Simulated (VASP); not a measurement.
# Ru (P-3m1) in VASP: notebook

Ru is run at these levels: PBE; tasks: single point.

All numbers are computed with VASP 6.6.1; they aren't measurements. Logs are shortened: lines on timing, memory, paths and dates and some standing lists are left out, and cuts for length are marked.

### 1 The cell of the first run

The structure is trigonal, space group P-3m1 (No. 164). Conventional cell: a = 2.720 Å, b = 2.720 Å, c = 4.297 Å, α = 90.00°, β = 90.00°, γ = 120.00°. Ru (site symmetry 3m) has 12 Ru at 2.46 to 2.87 Å within 3.3 Å.

### 2 Single point, PBE (atoms displaced along a vibrational mode)

INCAR reads:

```
SYSTEM = Ru
PREC = Accurate
ENCUT = 520
EDIFF = 1E-7
ISMEAR = 0
SIGMA = 0.15
LREAL = .FALSE.
LASPH = .TRUE.
NELM = 80
ALGO = Fast
ISIF = 2
LWAVE = .FALSE.
LCHARG = .TRUE.
GGA = PE
LELF = .TRUE.
LVHAR = .TRUE.
NBANDS = 21
```

KPOINTS reads:

```
regular mesh
0
G
  24 24 14
  0 0 0
```

POSCAR reads:

```
Ru
1.0
    2.7200250909      0.0000000000      0.0000000000
   -1.3600125454      2.3556108276      0.0000000000
    0.0000000000      0.0000000000      4.2967694965
Ru
2
Direct
    0.3333333333      0.6666666667      0.2790916234
    0.6666666667      0.3333333333      0.7209083766
```

Potentials or basis: VASP PAW PBE potentials, release 64 (Ru_pv).

The run is started by

```
$ cat potpaw_PBE.64/Ru_pv/POTCAR > POTCAR
$ mpirun -np 1 vasp_std > vasp.out
```

OUTCAR:

```text
SYSTEM = Ru
   PREC = Accurate
   ENCUT = 520
   EDIFF = 1E-7
   ISMEAR = 0
   LREAL = .FALSE.
   LASPH = .TRUE.
   NELM = 80
   ISIF = 2
   GGA = PE

 ion  position               nearest neighbor table
   1  0.333  0.667  0.279-   2 2.46   2 2.46   2 2.46   2 2.87   2 2.87   2 2.87
   2  0.667  0.333  0.721-   1 2.46   1 2.46   1 2.46   1 2.87   1 2.87   1 2.87

  LATTYP: Found a hexagonal cell.
 ALAT       =     2.7200250909
 C/A-ratio  =     1.5796800959

  Lattice vectors:

 A1 = (   2.7200250909,   0.0000000000,   0.0000000000)
 A2 = (  -1.3600125454,   2.3556108276,   0.0000000000)
 A3 = (   0.0000000000,   0.0000000000,   4.2967694965)

Analysis of symmetry for initial positions (statically):
=====================================================================
 Subroutine PRICEL returns:
 Original cell was already a primitive cell.

 Routine SETGRP: Setting up the symmetry group for a
 hexagonal supercell.

 Subroutine GETGRP returns: Found 12 space group operations
 (whereof 12 operations were pure point group operations)
 out of a pool of 24 trial point group operations.

The static configuration has the point symmetry D_3d.

Analysis of symmetry for dynamics (positions and initial velocities):
=====================================================================
 Subroutine PRICEL returns:
 Original cell was already a primitive cell.

 Routine SETGRP: Setting up the symmetry group for a
 hexagonal supercell.

 Subroutine GETGRP returns: Found 12 space group operations
 (whereof 12 operations were pure point group operations)
 out of a pool of 24 trial point group operations.

The dynamic configuration has the point symmetry D_3d.

 Subroutine INISYM returns: Found 12 space group operations
 (whereof 12 operations are pure point group operations),
 and found     1 'primitive' translations

----------------------------------------------------------------------------------------

                                     Primitive cell

  volume of cell :      27.5308

  direct lattice vectors                    reciprocal lattice vectors
     2.720025091  0.000000000  0.000000000     0.367643667  0.212259170  0.000000000
    -1.360012545  2.355610828  0.000000000     0.000000000  0.424518341  0.000000000
     0.000000000  0.000000000  4.296769496     0.000000000  0.000000000  0.232732987

  length of vectors
     2.720025091  2.720025091  4.296769496     0.424518341  0.424518341  0.232732987

  position of ions in fractional coordinates (direct lattice)
     0.333333333  0.666666667  0.279091623
     0.666666667  0.333333333  0.720908377

  ion indices of the primitive-cell ions
   primitive index   ion index
                 1           1
                 2           2

----------------------------------------------------------------------------------------

 KPOINTS: regular mesh

Automatic generation of k-mesh.
 Grid dimensions read from file:
 generate k-points for:   24   24   14

 Generating k-lattice:

  Cartesian coordinates                     Fractional coordinates (reciprocal lattice)
     0.015318486  0.008844132  0.000000000     0.041666667 -0.000000000  0.000000000
     0.000000000  0.017688264  0.000000000     0.000000000  0.041666667  0.000000000
     0.000000000  0.000000000  0.016623785     0.000000000  0.000000000  0.071428571

  Length of vectors
     0.017688264  0.017688264  0.016623785

  Shift w.r.t. Gamma in fractional coordinates (k-lattice)
     0.000000000  0.000000000  0.000000000

 Subroutine IBZKPT returns following result:
 ===========================================

 Found    776 irreducible k-points:

 Following reciprocal coordinates:
            Coordinates               Weight
  0.000000  0.000000  0.000000      1.000000
  0.041667  0.000000  0.000000      6.000000
  0.083333  0.000000  0.000000      6.000000
  0.125000 -0.000000  0.000000      6.000000
  0.166667  0.000000  0.000000      6.000000
  0.208333  0.000000  0.000000      6.000000
[... 16 lines left out ...]
  0.416667  0.041667  0.000000     12.000000
  0.458333  0.041667  0.000000     12.000000
 [... further k-points ...]
   k-points           NKPTS =    776   k-points in BZ     NKDIM =    776   number of bands    NBANDS=     21
   number of dos      NEDOS =    301   number of ions     NIONS =      2
   total plane-waves  NPLWV =  12800
   dimension x,y,z NGX =    20 NGY =   20 NGZ =   32
   dimension x,y,z NGXF=    40 NGYF=   40 NGZF=   64
   ions per type =               2
   NGX,Y,Z   is equivalent  to a cutoff of  12.22, 12.22, 12.38 a.u.
   NGXF,Y,Z  is equivalent  to a cutoff of  24.45, 24.45, 24.76 a.u.
 SYSTEM =  Ru
   PREC   = accura    normal or accurate (medium, high low for compatibility)
   ISTART =      0    job   : 0-new  1-cont  2-samecut
   ICHARG =      2    charge: 1-file 2-atom 10-const
   ISPIN  =      1    spin polarized calculation?
   LNONCOLLINEAR =      F non collinear calculations
   LSORBIT =      F    spin-orbit coupling
   LASPH  =      T    aspherical Exc in radial PAW
   ENCUT  =  520.0 eV  38.22 Ry    6.18 a.u.   5.06  5.06  7.99*2*pi/ulx,y,z
   NELM   =     80;   NELMIN=  2; NELMDL= -5     # of ELM steps
   EDIFF  = 0.1E-06   stopping-criterion for ELM
   LREAL  =      F    real-space projection
   EDIFFG = 0.1E-05   stopping-criterion for IOM
   NSW    =      0    number of steps for IOM
   IBRION =     -1    ionic relax: 0-MD 1-quasi-New 2-CG
   NFREE  =      0    steps in history (QN), initial steepest desc. (CG)
   ISIF   =      2    stress and relaxation
   ISYM   =      2    0-nonsym 1-usesym 2-fastsym
   POTIM  = 0.5000    time-step for ionic-motion
   TEBEG  =    0.0;   TEEND  =   0.0 temperature during run
   PSTRESS=    0.0 pullay stress
   NELECT =      28.0000    total number of electrons
   NUPDOWN=      -1.0000    fix difference up-down
   EMIN   =  10.00;   EMAX   =-10.00  energy-range for DOS
   EFERMI =   0.00;   METHOD = LEGACY
   ISMEAR =     0;   SIGMA  =   0.15  broadening in eV -4-tet -1-fermi 0-gaus
   EFERMI_NEDOS =   21; number of points for ismear=-14 and -15
   IALGO  =     68    algorithm
   IMIX   =      4    mixing-type and parameters
     AMIX     =   0.40;   BMIX     =  1.00
     AMIX_MAG =   1.60;   BMIX_MAG =  1.00
  volume/ion in A,a.u.               =      13.77        92.89
  Fermi-wavevector in a.u.,A,eV,Ry     =   1.646347  3.111144 36.878020  2.710458
  Thomas-Fermi vector in A             =   2.735990
   LORBIT       =      0    0 simple, 1 ext, 2 COOP (PROOUT), +10 PAW based schemes
   GGA     = PE    functional components
   LHFCALC =     F    Hartree Fock is set to
   AEXX    =    0.0000 exact exchange contribution
   IVDW    =     0    specifies the selected vdW correction
   LEPSILON=     F    determine dielectric tensor
   LRPA    =     F    only Hartree local field effects (RPA)
 non-spin polarized calculation
 RMM-DIIS sequential band-by-band and
 Gauss-broadening in eV      SIGMA  =   0.15
  energy-cutoff  :      520.00
  volume of cell :       27.53
 maximum number of plane-waves:       762
   NGX = 11   NGY = 11   NGZ = 15

 number of electron      28.0000010 magnetization

 Free energy of the ion-electron system (eV)
  ---------------------------------------------------
  ext. energy  EPLUGINS =         0.00000000
  ---------------------------------------------------
  free energy    TOTEN  =       -18.07474199 eV

  energy without entropy =      -18.05235571  energy(sigma->0) =      -18.06354885

 E-fermi :  12.6851     XC(G=0): -13.9912

 val. band max:       12.6847267043   @ k =   0.2500  -0.0000   0.2857
 cond. band min:      12.6856616073   @ k =  -0.0417   0.5000   0.2143
 fundamental gap:      0.0009349030
 Fermi energy:        12.6851129697

 k-point     1 :       0.0000    0.0000    0.0000
  band No.  band energies     occupation
      1     -31.1207      2.00000
      2     -30.1651      2.00000
      3     -30.1651      2.00000
      4     -29.9198      2.00000
      5     -29.9198      2.00000
      6     -29.8422      2.00000
[... 13 lines left out ...]
     20      23.0737      0.00000
     21      23.0767      0.00000

 k-point     2 :       0.0417    0.0000    0.0000
  band No.  band energies     occupation
      1     -31.1155      2.00000
      2     -30.1808      2.00000
      3     -30.1696      2.00000
      4     -29.9317      2.00000
      5     -29.9211      2.00000
      6     -29.8419      2.00000
[... 13 lines left out ...]
     20      23.0736      0.00000
     21      23.0768      0.00000

 k-point     3 :       0.0833    0.0000    0.0000
  band No.  band energies     occupation
      1     -31.1001      2.00000
      2     -30.2253      2.00000
      3     -30.1829      2.00000
      4     -29.9662      2.00000
      5     -29.9248      2.00000
      6     -29.8423      2.00000
[... 13 lines left out ...]
     20      23.0736      0.00000
     21      23.0770      0.00000

 k-point     4 :       0.1250   -0.0000    0.0000
  band No.  band energies     occupation
      1     -31.0754      2.00000
      2     -30.2928      2.00000
      3     -30.2035      2.00000
      4     -30.0202      2.00000
      5     -29.9311      2.00000
      6     -29.8468      2.00000
[... 13 lines left out ...]
     20      23.0736      0.00000
     21      23.0772      0.00000

 k-point     5 :       0.1667    0.0000    0.0000
  band No.  band energies     occupation
      1     -31.0433      2.00000
      2     -30.3769      2.00000
      3     -30.2298      2.00000
      4     -30.0883      2.00000
      5     -29.9399      2.00000
      6     -29.8577      2.00000
[... 13 lines left out ...]
     20      23.0736      0.00000
     21      23.0774      0.00000

 k-point     6 :       0.2083    0.0000    0.0000
  band No.  band energies     occupation
      1     -31.0063      2.00000
      2     -30.4713      2.00000
      3     -30.2597      2.00000
      4     -30.1636      2.00000
      5     -29.9508      2.00000
      6     -29.8762      2.00000
[... 13 lines left out ...]
     20      23.0735      0.00000
     21      23.0774      0.00000

 k-point     7 :       0.2500   -0.0000    0.0000
  band No.  band energies     occupation
      1     -30.9682      2.00000
      2     -30.5694      2.00000
      3     -30.2910      2.00000
      4     -30.2378      2.00000
      5     -29.9630      2.00000
      6     -29.9022      2.00000
[... 13 lines left out ...]
     20      23.0735      0.00000
     21      23.0772      0.00000
[... 291 lines left out ...]
      1     -30.9193      2.00000
      2     -30.7069      2.00000
      3     -30.3733      2.00000
      4     -30.2974      2.00000
      5     -29.9899      2.00000
      6     -29.9538      2.00000
[... 13 lines left out ...]
     20      23.0758      0.00000
     21      24.5628      0.00000

 k-point    21 :       0.3333    0.0417    0.0000
  band No.  band energies     occupation
      1     -30.9053      2.00000
      2     -30.7829      2.00000
      3     -30.3976      2.00000
      4     -30.3321      2.00000
      5     -30.0047      2.00000
      6     -29.9907      2.00000
[... 13 lines left out ...]
     20      23.0701      0.00000
     21      23.6058      0.00000

 k-point    22 :       0.3750    0.0417    0.0000
  band No.  band energies     occupation
      1     -30.9128      2.00000
      2     -30.8342      2.00000
      3     -30.4081      2.00000
      4     -30.3521      2.00000
      5     -30.0363      2.00000
      6     -30.0095      2.00000
[... 13 lines left out ...]
     20      23.0737      0.00000
     21      23.9642      0.00000

 k-point    23 :       0.4167    0.0417    0.0000
  band No.  band energies     occupation
      1     -30.9367      2.00000
      2     -30.8579      2.00000
      3     -30.4125      2.00000
      4     -30.3555      2.00000
      5     -30.0713      2.00000
      6     -30.0176      2.00000
[... 13 lines left out ...]
     20      24.6892      0.00000
     21      25.7202      0.00000

 k-point    24 :       0.4583    0.0417    0.0000
  band No.  band energies     occupation
      1     -30.9544      2.00000
      2     -30.8669      2.00000
      3     -30.4158      2.00000
      4     -30.3500      2.00000
      5     -30.0936      2.00000
      6     -30.0216      2.00000
[... 13 lines left out ...]
     20      25.3444      0.00000
     21      25.4858      0.00000

 [... further k-points ...]
[... 5 lines left out ...]
  --------------------------------------------------------------------------------------
  -------------------------------------------------------------------------------------
  Total        1.0845424      1.0845424      3.6852503      0.0000000     -0.0000000     -0.0000000
  in kB       63.1158728     63.1158728    214.4663026      0.0000000     -0.0000000     -0.0000000
  external PRESSURE =     113.5660161 kB  Pullay stress =       0.0000000 kB

 VOLUME and BASIS-vectors are now :
 -----------------------------------------------------------------------------
  energy-cutoff  :      520.00
  volume of cell :       27.53
      direct lattice vectors                 reciprocal lattice vectors
     2.720025091  0.000000000  0.000000000     0.367643667  0.212259170  0.000000000
    -1.360012545  2.355610828  0.000000000     0.000000000  0.424518341  0.000000000
     0.000000000  0.000000000  4.296769496     0.000000000  0.000000000  0.232732987

 POSITION                                       TOTAL-FORCE (eV/Angst)
 -----------------------------------------------------------------------------------
     -0.00000      1.57041      1.19919         0.000000      0.000000     -3.508500
      1.36001      0.78520      3.09758        -0.000000      0.000000      3.508500
 -----------------------------------------------------------------------------------
    total drift:                                0.000000     -0.000000     -0.000000

  FREE ENERGIE OF THE ION-ELECTRON SYSTEM (eV)
  ---------------------------------------------------
  free  energy   TOTEN  =       -18.0747419877 eV

  energy  without entropy=      -18.0523557094  energy(sigma->0) =      -18.06354885
```

It took 7.3 min on 1 thread of Oxide Virtual Turin-like, shared host; peak memory 0.39 GiB.

What came out:

- Free energy: -18.0747 eV
- Pressure: 11.4 GPa
- Largest force: 3.509 eV/Å
- Band gap on the k mesh: zero (bands 14 and 15 overlap by 2.63 eV)

Forces in eV/Å, atoms in the order of the input:
```
Ru   0.000  0.000 -3.509
Ru   0.000  0.000  3.509
```

Levels at points of the mesh, in eV from the Fermi level:
| k point | band 12 | band 13 | band 14 | band 15 | band 16 | band 17 |
| --- | --- | --- | --- | --- | --- | --- |
| (0.00, 0.00, 0.00) | -2.62 | -2.37 | -1.00 | -1.00 | 1.31 | 1.31 |
| (0.50, 0.00, 0.00) | -1.80 | -1.42 | 1.19 | 1.53 | 2.11 | 3.91 |
| (0.00, 0.00, 0.50) | -3.06 | -3.06 | -1.54 | 0.11 | 0.11 | 1.09 |
| (0.50, 0.00, 0.50) | -0.14 | 0.18 | 0.54 | 1.32 | 1.72 | 2.54 |

Caveat: the cell differs from its parent crystal (atoms displaced along a vibrational mode); the stress differs along the axes, from 6 to 21 GPa; forces of over 1 eV/Å act on the atoms, so gaps and moduli don't describe the material at rest.

### 3 Single point, PBE (atoms displaced along a vibrational mode)

INCAR reads:

```
  ALGO = Fast
  EDIFF = 1E-6
  ENCUT = 520
  GGA = PE
  ISIF = 2
  ISMEAR = 0
  LASPH = T
  LCHARG = F
  LREAL = F
  LWAVE = F
  NBANDS = 21
  NELM = 60
  PREC = Accurate
  SIGMA = 0.15
```

KPOINTS reads:

```
k-points
0
Gamma
  24 24 14
```

POSCAR reads:

```
Ru
1.0
    2.7200250909      0.0000000000      0.0000000000
   -1.3600125454      2.3556108276      0.0000000000
    0.0000000000      0.0000000000      4.2967694965
Ru
2
Direct
    0.3333333333      0.6666666667      0.2674549740
    0.6666666667      0.3333333333      0.7325450260
```

Potentials or basis: VASP PAW PBE potentials, release 64 (Ru_pv).

The run is started by

```
$ cat potpaw_PBE.64/Ru_pv/POTCAR > POTCAR
$ mpirun -np 1 vasp_std > vasp.out
```

Run time: 7.2 min. Hardware: 1 thread of Oxide Virtual Turin-like, shared host; peak memory 0.39 GiB.

It converged, with:

| Property | Result |
| --- | --- |
| Free energy | -18.3399 eV |
| Pressure | 4.0 GPa |
| Largest force | 1.874 eV/Å |
| Band gap on the k mesh | zero (bands 14 and 15 overlap by 2.78 eV) |

Forces on the atoms (eV/Å):
```
Ru   0.000  0.000 -1.874
Ru   0.000  0.000  1.874
```

Stress tensor (GPa, compression positive):
```
2.38 0.00 0.00
0.00 2.38 0.00
0.00 0.00 7.33
```

Levels at points of the mesh, in eV from the Fermi level:
```tsv
k point	band 12	band 13	band 14	band 15	band 16	band 17
(0.00, 0.00, 0.00)	-2.21	-2.21	-1.18	-1.18	1.20	1.20
(0.50, 0.00, 0.00)	-1.79	-1.47	1.30	1.66	1.99	3.95
(0.00, 0.00, 0.50)	-2.83	-2.83	-2.03	0.25	0.25	0.85
(0.50, 0.00, 0.50)	-0.47	0.30	0.51	1.47	1.69	2.87
```

Caveat: the cell differs from its parent crystal (atoms displaced along a vibrational mode); the cell stands under pressure; forces of over 1 eV/Å act on the atoms, so gaps and moduli don't describe the material at rest.
